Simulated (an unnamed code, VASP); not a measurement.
# BAs2: VASP beside the unnamed code

INCAR

```
PREC = Accurate
ENCUT = 600
EDIFF = 1E-7
ISMEAR = 0
SIGMA = 0.1
LREAL = F
LASPH = T
NELM = 120
ALGO = Normal
ISIF = 3
LWAVE = F
LCHARG = F
GGA = PE
IBRION = 2
NSW = 90
EDIFFG = -0.04
GGA_COMPAT = F
NELMIN = 4
```

Contents of KPOINTS:

```
regular mesh
0
Gamma
  6 6 4
```

POSCAR

```
BAs2
1.0
    2.9318614500      0.0000000000      0.0000000000
    0.0000000000      2.9318614500      0.0000000000
    0.0000000000      0.0000000000      6.0491661300
B As
1 2
Direct
    0.0000000000      0.0000000000      0.0000000000
    0.5000000000      0.5000000000      0.2949999900
    0.5000000000      0.5000000000      0.7050000100
```

Input for the unnamed code:

```yaml
crystal:
  lattice:
    - [2.93186145, 0.0, 0.0]
    - [0.0, 2.93186145, 0.0]
    - [0.0, 0.0, 6.04916613]
  atoms:
    - { symbol: B, position: [0.0, 0.0, 0.0] }
    - { symbol: As, position: [0.5, 0.5, 0.29499999] }
    - { symbol: As, position: [0.5, 0.5, 0.70500001] }
basis:
  ecutwfc: 420
kpoints:
  mp_grid: { grid: [6, 6, 4] }
hamiltonian:
  xc: pbe
scf:
  occupations: { method: gaussian, width: 0.1 }
  lower_state_search: "off"
output:
  forces: true
  stress: true
  eigenvalues: true
relax:
  adjacent_minimum: "off"
  f_tol: 0.04
  max_steps: 70
  cell: { stress_tol: 0.4 }
```

Change from the starting cell: species swapped into the Ga2Cu type (P4/mmm, No. 123).

Alike in both runs: task relaxation of cell and atoms; functional PBE; k mesh 6 × 6 × 4; occupations gaussian, width 0.1 eV; no spin polarisation.

|  | VASP | unnamed code |
| --- | --- | --- |
| version | VASP 6.6.1 | unnamed code |
| potentials or method | VASP PAW PBE potentials, release 64 (B, As_d), cutoff 600 eV | scalar-relativistic, plane waves, PAW |
| valence electrons in the cell | 33 | 33 |

```csv
,VASP,unnamed code,unnamed code less VASP
"gap on the k mesh at the Fermi level, each at its own relaxed structure (eV)",none,none,-
relaxed volume (Å³/atom),20.16,19.44,-0.717
relaxed cell length with the largest relative difference (Å),6.545,6.320,-0.2250
```

A gap of «none» marks a metal or a gap that the smearing closes.

Noted on VASP's run: the volume moved by over 15 %.

Time and hardware:

|  | VASP | unnamed code |
| --- | --- | --- |
| wall time | not given | 49 s |
| run on | 1 core | 1 thread |
| processor | Intel Xeon 6975P-C (Granite Rapids) | Intel Xeon at 2.5 GHz (Skylake/Cascade Lake) |
| launch command | `mpirun -np 1 vasp_std > vasp.out` | `dft run input.yaml --threads 1 --pin off --max-ram 2560MiB --backend cpu --events-out ev --progress --plain --runs-dir out` |

Each time is that of a single run on a host shared with other jobs, which can slow it. The unnamed code's time covers its whole relaxation, of 11 steps. The unnamed code was a development build. These times show the scale of the cost.
